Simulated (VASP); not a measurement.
# GaP (C222) in VASP: notebook

The runs below take GaP through single point, relaxation of cell and atoms, with PBE.

Everything below comes from runs of VASP 6.6.1. Logs are shortened: lines on timing, memory, paths and dates and some standing lists are left out, and cuts for length are marked.

**1. The cell of the first run**

The structure is orthorhombic, space group C222 (No. 21). The conventional cell has a = 3.853 Å, b = 6.762 Å, c = 8.730 Å, α = 90.00°, β = 90.00°, γ = 90.00°. Within 3.2 Å of Ga (site symmetry 2) lie 4 P at 2.42 to 2.43 Å. Within 3.2 Å of Ga (site symmetry 222) lie 4 P at 2.42 Å. P (site symmetry 2) has 4 Ga at 2.42 Å within 3.2 Å. Within 3.2 Å of P (site symmetry 222) lie 4 Ga at 2.43 Å.

**2. Single point, PBE**

Input file INCAR:

```
SYSTEM = GaP
ALGO = Normal
EDIFF = 1E-6
ENCUT = 520
GGA = PE
ISIF = 2
ISMEAR = 0
LASPH = .True.
LCHARG = .False.
LREAL = .False.
LWAVE = .False.
NBANDS = 36
NELM = 100
PREC = Accurate
SIGMA = 0.1
```

Input file KPOINTS:

```
k-points
0
Gamma
  12 12 4
  0 0 0
```

Input file POSCAR:

```
GaP
1.0
    1.9267320088     -3.3811929540      0.0000000000
    1.9267320088      3.3811929540      0.0000000000
    0.0000000000      0.0000000000      8.7296984181
Ga P
3 3
Direct
    0.0000000000      0.5000000000      0.3328063511
    0.5000000000      0.0000000000      0.6671936489
    0.5000000000      0.5000000000      0.0000000000
    0.5000000000      0.0000000000      0.1651419706
    0.0000000000      0.5000000000      0.8348580294
    0.0000000000      0.0000000000      0.5000000000
```

Potentials or basis: VASP PAW PBE potentials, release 64 (Ga_d, P).

On the command line:

```console
$ cat potpaw_PBE.64/Ga_d/POTCAR potpaw_PBE.64/P/POTCAR > POTCAR
$ mpirun -np 1 vasp_std > vasp.out
```

OUTCAR:

```text
SYSTEM = GaP
   EDIFF = 1E-6
   ENCUT = 520
   GGA = PE
   ISIF = 2
   ISMEAR = 0
   LASPH = .True.
   LREAL = .False.
   NELM = 100
   PREC = Accurate

 ion  position               nearest neighbor table
   1  0.000  0.500  0.333-   4 2.42   4 2.42   6 2.43   6 2.43
   2  0.500  0.000  0.667-   5 2.42   5 2.42   6 2.43   6 2.43
   3  0.500  0.500  0.000-   4 2.42   5 2.42   4 2.42   5 2.42
   4  0.500  0.000  0.165-   1 2.42   1 2.42   3 2.42   3 2.42
   5  0.000  0.500  0.835-   2 2.42   2 2.42   3 2.42   3 2.42
   6  0.000  0.000  0.500-   1 2.43   2 2.43   1 2.43   2 2.43

  LATTYP: Found a base centered orthorhombic cell.
 ALAT       =     3.8534640176
 B/A-ratio  =     1.7548849236
 C/A-ratio  =     2.2654158384

  Lattice vectors:

 A1 = (   1.9267320088,  -3.3811929540,   0.0000000000)
 A2 = (   1.9267320088,   3.3811929540,   0.0000000000)
 A3 = (   0.0000000000,   0.0000000000,   8.7296984181)

Analysis of symmetry for initial positions (statically):
=====================================================================
 Subroutine PRICEL returns:
 Original cell was already a primitive cell.

 Routine SETGRP: Setting up the symmetry group for a
 base centered orthorhombic supercell.

 Subroutine GETGRP returns: Found  4 space group operations
 (whereof  4 operations were pure point group operations)
 out of a pool of  8 trial point group operations.

The static configuration has the point symmetry D_2 .

Analysis of symmetry for dynamics (positions and initial velocities):
=====================================================================
 Subroutine PRICEL returns:
 Original cell was already a primitive cell.

 Routine SETGRP: Setting up the symmetry group for a
 base centered orthorhombic supercell.

 Subroutine GETGRP returns: Found  4 space group operations
 (whereof  4 operations were pure point group operations)
 out of a pool of  8 trial point group operations.

The dynamic configuration has the point symmetry D_2 .

 Subroutine INISYM returns: Found  4 space group operations
 (whereof  4 operations are pure point group operations),
 and found     1 'primitive' translations

----------------------------------------------------------------------------------------

                                     Primitive cell
[... 93 lines left out ...]
   ISPIN  =      1    spin polarized calculation?
   LNONCOLLINEAR =      F non collinear calculations
   LSORBIT =      F    spin-orbit coupling
   LASPH  =      T    aspherical Exc in radial PAW
   ENCUT  =  520.0 eV  38.22 Ry    6.18 a.u.   7.24  7.24 16.23*2*pi/ulx,y,z
   NELM   =    100;   NELMIN=  2; NELMDL= -5     # of ELM steps
   EDIFF  = 0.1E-05   stopping-criterion for ELM
   LREAL  =      F    real-space projection
   EDIFFG = 0.1E-04   stopping-criterion for IOM
   NSW    =      0    number of steps for IOM
   IBRION =     -1    ionic relax: 0-MD 1-quasi-New 2-CG
   NFREE  =      0    steps in history (QN), initial steepest desc. (CG)
   ISIF   =      2    stress and relaxation
   ISYM   =      2    0-nonsym 1-usesym 2-fastsym
   POTIM  = 0.5000    time-step for ionic-motion
   TEBEG  =    0.0;   TEEND  =   0.0 temperature during run
   PSTRESS=    0.0 pullay stress
   NELECT =      54.0000    total number of electrons
   NUPDOWN=      -1.0000    fix difference up-down
   EMIN   =  10.00;   EMAX   =-10.00  energy-range for DOS
   EFERMI =   0.00;   METHOD = LEGACY
   ISMEAR =     0;   SIGMA  =   0.10  broadening in eV -4-tet -1-fermi 0-gaus
   EFERMI_NEDOS =   21; number of points for ismear=-14 and -15
   IALGO  =     38    algorithm
   IMIX   =      4    mixing-type and parameters
     AMIX     =   0.40;   BMIX     =  1.00
     AMIX_MAG =   1.60;   BMIX_MAG =  1.00
  volume/ion in A,a.u.               =      18.96       127.93
  Fermi-wavevector in a.u.,A,eV,Ry     =   1.277123  2.413412 22.191675  1.631042
  Thomas-Fermi vector in A             =   2.409740
   LORBIT       =      0    0 simple, 1 ext, 2 COOP (PROOUT), +10 PAW based schemes
   GGA     = PE    functional components
   LHFCALC =     F    Hartree Fock is set to
   AEXX    =    0.0000 exact exchange contribution
   IVDW    =     0    specifies the selected vdW correction
   LEPSILON=     F    determine dielectric tensor
   LRPA    =     F    only Hartree local field effects (RPA)
 non-spin polarized calculation
 Gauss-broadening in eV      SIGMA  =   0.10
  energy-cutoff  :      520.00
  volume of cell :      113.74
 maximum number of plane-waves:      3082
 NGX is ok and might be reduce to    30
   NGX = 15   NGY = 15   NGZ = 33

 number of electron      54.0000012 magnetization

 Free energy of the ion-electron system (eV)
  ---------------------------------------------------
  ext. energy  EPLUGINS =         0.00000000
  ---------------------------------------------------
  free energy    TOTEN  =       -25.68817082 eV

  energy without entropy =      -25.68754618  energy(sigma->0) =      -25.68785850

 E-fermi :   5.7268     XC(G=0): -10.3615

 val. band max:        5.6875550134   @ k =   0.0000   0.0000   0.5000
 cond. band min:       5.7998598751   @ k =  -0.4167   0.4167   0.0000
 fundamental gap:      0.1123048617
 Fermi energy:         5.7268151791

 k-point     1 :       0.0000    0.0000    0.0000
  band No.  band energies     occupation
      1      -9.3744      2.00000
      2      -9.3619      2.00000
      3      -9.3510      2.00000
      4      -9.3325      2.00000
      5      -9.3163      2.00000
      6      -9.3065      2.00000
[... 925 lines left out ...]
     35      10.9147      0.00000
     36      11.2916      0.00000

 [... further k-points ...]
[... 5 lines left out ...]
  --------------------------------------------------------------------------------------
  -------------------------------------------------------------------------------------
  Total        0.0127797     -0.0040172      0.0080071      0.0000000      0.0000000      0.0000000
  in kB        0.1800160     -0.0565859      0.1127890      0.0000000      0.0000000      0.0000000
  external PRESSURE =       0.0787397 kB  Pullay stress =       0.0000000 kB

 VOLUME and BASIS-vectors are now :
 -----------------------------------------------------------------------------
  energy-cutoff  :      520.00
  volume of cell :      113.74
      direct lattice vectors                 reciprocal lattice vectors
     1.926732009 -3.381192954  0.000000000     0.259506770 -0.147876802  0.000000000
     1.926732009  3.381192954  0.000000000     0.259506770  0.147876802  0.000000000
     0.000000000  0.000000000  8.729698418     0.000000000  0.000000000  0.114551494

 POSITION                                       TOTAL-FORCE (eV/Angst)
 -----------------------------------------------------------------------------------
      0.96337      1.69060      2.90530         0.000000      0.000000      0.002940
      0.96337     -1.69060      5.82440         0.000000     -0.000000     -0.002940
      1.92673      0.00000      0.00000         0.000000      0.000000      0.000000
      0.96337     -1.69060      1.44164        -0.000000      0.000000     -0.002972
      0.96337      1.69060      7.28806         0.000000      0.000000      0.002972
      0.00000      0.00000      4.36485         0.000000     -0.000000      0.000000
 -----------------------------------------------------------------------------------
    total drift:                                0.000000     -0.000000      0.000000

  FREE ENERGIE OF THE ION-ELECTRON SYSTEM (eV)
  ---------------------------------------------------
  free  energy   TOTEN  =       -25.6881708161 eV

  energy  without entropy=      -25.6875461810  energy(sigma->0) =      -25.68785850
```

OSZICAR:

```text
N       E                     dE             d eps       ncg     rms          rms(c)
DAV:   1     0.432766683173E+03    0.43277E+03   -0.25089E+04  9692   0.229E+03
DAV:   2     0.362011119308E+02   -0.39657E+03   -0.38211E+03  9844   0.541E+02
DAV:   3    -0.233844156155E+02   -0.59586E+02   -0.57888E+02 10968   0.154E+02
DAV:   4    -0.263462100789E+02   -0.29618E+01   -0.29416E+01 11488   0.340E+01
DAV:   5    -0.264339436171E+02   -0.87734E-01   -0.87614E-01 12660   0.574E+00    0.698E+00
DAV:   6    -0.257431569943E+02    0.69079E+00   -0.14448E+00 13448   0.144E+01    0.417E+00
DAV:   7    -0.256935869672E+02    0.49570E-01   -0.53675E-01 11096   0.359E+00    0.158E+00
DAV:   8    -0.256893401031E+02    0.42469E-02   -0.10474E-01 11768   0.341E+00    0.187E-01
DAV:   9    -0.256880492158E+02    0.12909E-02   -0.15829E-02 12760   0.186E+00    0.830E-02
DAV:  10    -0.256881131539E+02   -0.63938E-04   -0.16236E-03 11280   0.407E-01    0.393E-02
DAV:  11    -0.256881744273E+02   -0.61273E-04   -0.31617E-04 13420   0.311E-01    0.241E-02
DAV:  12    -0.256881712818E+02    0.31454E-05   -0.69927E-05 12136   0.128E-01    0.162E-02
DAV:  13    -0.256881717530E+02   -0.47112E-06   -0.11660E-05 11288   0.226E-02    0.112E-02
DAV:  14    -0.256881708161E+02    0.93686E-06   -0.19591E-06  7104   0.573E-02
   1 F= -.25688171E+02 E0= -.25687858E+02  d E =-.624635E-03
```

stdout:

```text
POSCAR found type information on POSCAR GaP
 POSCAR found :  2 types and       6 ions
 scaLAPACK will be used
 LDA part: xc-table for (Slater+PW92), standard interpolation
 POSCAR, INCAR and KPOINTS ok, starting setup
 FFT: planning ... GRIDC
 FFT: planning ... GRID_SOFT
 FFT: planning ... GRID
 WAVECAR not read
 entering main loop
```

Wall time 12 min (1 thread of Intel Xeon Platinum 8375C at 2.90GHz (Ice Lake), shared host); peak memory 0.52 GiB.

Results:

- Free energy: -25.6882 eV
- Pressure: 0.0 GPa
- Band gap on the k mesh: zero (band 27 reaches 5.69 eV, above the bottom of band 28 at 5.57 eV)

Forces on the atoms (eV/Å):
```
Ga   0.000  0.000  0.003
Ga   0.000  0.000 -0.003
Ga   0.000  0.000  0.000
P    0.000  0.000 -0.003
P    0.000  0.000  0.003
P    0.000  0.000  0.000
```

Levels at points of the mesh, in eV from the Fermi level:
| k point | band 24 | band 25 | band 26 | band 27 | band 28 | band 29 | band 30 | band 31 |
| --- | --- | --- | --- | --- | --- | --- | --- | --- |
| (0.00, 0.00, 0.00) | -0.61 | -0.55 | -0.10 | -0.08 | 0.35 | 1.99 | 2.11 | 3.37 |
| (0.50, 0.00, 0.00) | -2.66 | -2.37 | -2.30 | -2.03 | 0.34 | 1.31 | 1.37 | 1.89 |
| (0.50, 0.50, 0.00) | -2.92 | -2.30 | -1.59 | -0.78 | -0.15 | 0.96 | 1.46 | 2.79 |
| (0.00, 0.00, 0.50) | -1.00 | -0.80 | -0.54 | -0.04 | 1.80 | 1.90 | 2.04 | 2.91 |
| (0.50, 0.00, 0.50) | -2.42 | -2.37 | -1.78 | -1.37 | 0.85 | 1.10 | 2.11 | 2.21 |
| (0.50, 0.50, 0.50) | -2.32 | -1.84 | -1.77 | -1.74 | 1.33 | 1.58 | 1.64 | 1.80 |

**3. Single point, PBE**

Input file INCAR:

```
SYSTEM = GaP
  ALGO = Normal
  EDIFF = 1E-6
  ENCUT = 520
  GGA = PE
  ISIF = 2
  ISMEAR = 0
  LASPH = .True.
  LCHARG = .False.
  LREAL = .False.
  LWAVE = .False.
  NBANDS = 36
  NELM = 100
  PREC = Accurate
  SIGMA = 0.1
```

Input file KPOINTS:

```
k-points
0
Gamma
  6 6 2
  0 0 0
```

Input file POSCAR:

```
GaP
1.0
    1.9278757339     -3.3720511654      0.0000000000
    1.9278757339      3.3720511654      0.0000000000
    0.0000000000      0.0000000000      8.7382926830
Ga P
3 3
Direct
    0.0000000000      0.5000000000      0.3326619775
    0.5000000000      0.0000000000      0.6673380225
    0.5000000000      0.5000000000      0.0000000000
    0.5000000000      0.0000000000      0.1660282817
    0.0000000000      0.5000000000      0.8339717183
    0.0000000000      0.0000000000      0.5000000000
```

Potentials or basis: VASP PAW PBE potentials, release 64 (Ga_d, P).

On the command line:

```console
$ cat potpaw_PBE.64/Ga_d/POTCAR potpaw_PBE.64/P/POTCAR > POTCAR
$ mpirun -np 1 vasp_std > vasp.out
```

Run time: 2.5 min. Hardware: 1 thread of Intel Xeon Platinum 8375C at 2.90GHz (Ice Lake), shared host; peak memory 0.27 GiB.

It converged, with:

* Free energy: -25.6650 eV
* Pressure: -0.2 GPa
* Largest force: 0.038 eV/Å
* Band gap on the k mesh: zero (band 27 reaches 5.70 eV, above the bottom of band 28 at 5.55 eV)

Forces in eV/Å, atoms in the order of the input:
```
Ga   0.000  0.000  0.038
Ga   0.000  0.000 -0.038
Ga   0.000  0.000  0.000
P    0.000  0.000 -0.033
P    0.000  0.000  0.033
P    0.000  0.000  0.000
```

Stress tensor (GPa, compression positive):
```
-0.19  0.00  0.00
 0.00 -0.19  0.00
 0.00  0.00 -0.28
```

Levels at points of the mesh, in eV from the Fermi level:
```
           k point  band 23  band 24  band 25  band 26  band 27  band 28  band 29  band 30  band 31  band 32
(0.00, 0.00, 0.00)    -1.08    -0.57    -0.51    -0.05    -0.04     0.41     2.02     2.19     3.42     3.74
(0.50, 0.00, 0.00)    -2.89    -2.63    -2.35    -2.24    -1.98     0.37     1.37     1.43     1.93     3.56
(0.50, 0.50, 0.00)    -3.08    -2.90    -2.28    -1.57    -0.77    -0.15     0.97     1.49     2.83     3.01
(0.00, 0.00, 0.50)    -2.14    -0.96    -0.75    -0.50     0.00     1.85     1.95     2.10     2.97     4.24
(0.50, 0.00, 0.50)    -4.23    -2.37    -2.32    -1.73    -1.33     0.91     1.14     2.14     2.22     3.55
(0.50, 0.50, 0.50)    -3.98    -2.30    -1.81    -1.74    -1.74     1.35     1.58     1.63     1.82     3.47
```

**4. Relaxation of cell and atoms, PBE**

This run uses another cell than the first one, of 15.33 Å³/atom, 0.809 times its volume.

Input file INCAR:

```
SYSTEM = GaP
ALGO     = Normal         ! electronic algorithm
EDIFF    = 1E-6           ! SCF threshold, eV
EDIFFG   = -0.04          ! ionic threshold
ENCUT    = 600            ! plane-wave cutoff, eV
GGA      = PE             ! functional
IBRION   = 2              ! ionic algorithm
ISIF     = 3              ! what is computed and relaxed
ISMEAR   = 0              ! smearing method
LASPH    = .TRUE.         ! aspherical terms in the spheres
LCHARG   = .FALSE.        ! write CHGCAR
LREAL    = .FALSE.        ! projectors in reciprocal space
LWAVE    = .FALSE.        ! write WAVECAR
NELM     = 100            ! most SCF steps
NSW      = 90             ! ionic steps
PREC     = Accurate       ! precision mode
SIGMA    = 0.1            ! smearing width, eV
```

Input file KPOINTS:

```
k-points
0
G
  6 6 2
  0 0 0
```

Input file POSCAR:

```
GaP
1.0
    1.7755637200     -3.0753610000      0.0000000000
    1.7755637200      3.0753610000      0.0000000000
    0.0000000000      0.0000000000      8.4221680800
Ga P
3 3
Direct
    0.0000000000      0.5000000000      0.3333336300
    0.5000000000      0.0000000000      0.6666663700
    0.5000000000      0.5000000000      0.0000000000
    0.5000000000      0.0000000000      0.1666663700
    0.0000000000      0.5000000000      0.8333336300
    0.0000000000      0.0000000000      0.5000000000
```

On the command line:

```console
$ cat potpaw_PBE.64/Ga_d/POTCAR potpaw_PBE.64/P/POTCAR > POTCAR
$ mpirun -np 1 vasp_std > vasp.out
```

It took 10 min on 1 thread of Intel Xeon Platinum 8375C at 2.90GHz (Ice Lake), shared host; peak memory 0.27 GiB.

The run converged. Its results:

* Free energy: -25.6613 eV
* Relaxed volume: 18.97 Å³/atom
* Relaxed cell: a = 3.888 Å, b = 3.888 Å, c = 8.734 Å, α = 90.00°, β = 90.00°, γ = 120.45°
* Space group after relaxing (to 0.05 Å): C222 (No. 21)
* Energy gained by relaxing: 256.9 meV/atom
* Ionic steps: 9
* Pressure after relaxing: -0.1 GPa
* Largest force after relaxing: 0.022 eV/Å
* Band gap on the k mesh: zero (band 27 reaches 5.68 eV, above the bottom of band 28 at 5.54 eV)

Forces on the atoms (eV/Å):
```
Ga   0.000  0.000  0.001
Ga   0.000  0.000 -0.001
Ga   0.000  0.000  0.000
P    0.000  0.000 -0.022
P    0.000  0.000  0.022
P    0.000  0.000  0.000
```

Stress tensor (GPa, compression positive):
```
-0.20  0.00  0.00
 0.00 -0.05  0.00
 0.00  0.00 -0.07
```

Step by step:
```
step  energy change (eV)  largest force (eV/Å)  pressure (GPa)  volume (Å³)
   1              0.0000                0.0515           26.71        91.98
   2             -1.0450                0.0416           -7.75       130.36
   3             -1.5022                0.0447           -0.22       113.70
   4             -1.5019                0.0442            0.13       113.24
   5             -1.5322                0.0316            0.17       113.29
   6             -1.5408                0.0547            0.21       113.31
   7             -1.5410                0.0591            0.21       113.31
   8             -1.5410                0.0600            0.23       113.31
   9             -1.5415                0.0222           -0.10       113.81
```

Final structure:
```yaml
crystal:
  lattice:
    - [1.93063, -3.37458, 0.00000]
    - [1.93063, 3.37458, 0.00000]
    - [0.00000, 0.00000, 8.73417]
  atoms:
    - { symbol: Ga, position: [0.00000, 0.50000, 0.33297] }
    - { symbol: Ga, position: [0.50000, 0.00000, 0.66703] }
    - { symbol: Ga, position: [0.50000, 0.50000, 0.00000] }
    - { symbol: P, position: [0.50000, 0.00000, 0.16607] }
    - { symbol: P, position: [0.00000, 0.50000, 0.83393] }
    - { symbol: P, position: [0.00000, 0.00000, 0.50000] }
```

Levels at points of the mesh, in eV from the Fermi level:
```tsv
k point	band 24	band 25	band 26	band 27	band 28	band 29	band 30	band 31
(0.00, 0.00, 0.00)	-0.58	-0.53	-0.05	-0.04	0.39	2.01	2.18	3.41
(0.50, 0.00, 0.00)	-2.63	-2.34	-2.24	-1.99	0.37	1.38	1.42	1.93
(0.50, 0.50, 0.00)	-2.90	-2.28	-1.58	-0.76	-0.14	0.96	1.50	2.82
(0.00, 0.00, 0.50)	-0.96	-0.75	-0.52	-0.01	1.84	1.93	2.08	2.95
(0.50, 0.00, 0.50)	-2.38	-2.32	-1.72	-1.33	0.90	1.14	2.15	2.23
(0.50, 0.50, 0.50)	-2.31	-1.80	-1.74	-1.73	1.34	1.59	1.63	1.81
```

Caveat: the k points lie up to 0.36 Å⁻¹ apart in the final cell; the volume moved by over 15 % at a fixed basis, so the end points are rough.

**5. Summary**

| task | cell | k mesh | cutoff (eV) | gap on the mesh (eV) | pressure (GPa) | largest force (eV/Å) |
| --- | --- | --- | --- | --- | --- | --- |
| single point | a = 3.892, b = 3.892, c = 8.730 Å, angles 90.0, 90.0, 120.6°, 6 atoms | 12 × 12 × 4 | 520 | none | 0.0 | - |
| single point | a = 3.884, b = 3.884, c = 8.738 Å, angles 90.0, 90.0, 120.5°, 6 atoms | 6 × 6 × 2 | 520 | none | -0.2 | 0.04 |
| relaxation of cell and atoms | relaxed from a = 3.551, b = 3.551, c = 8.422 Å, angles 90.0, 90.0, 120.0°, 6 atoms | 6 × 6 × 2 | 600 | none | -0.1 | 0.02 |

Alike in all rows: level PBE; potentials or basis VASP PAW PBE potentials, release 64 (Ga_d, P); no spin polarisation; smearing gaussian 0.1 eV.

Caveats: some runs use coarse meshes; the volume moved by over 15 % at a fixed basis, so the end points are rough (some runs).

Absolute energies hang on the potentials; compare differences alone.
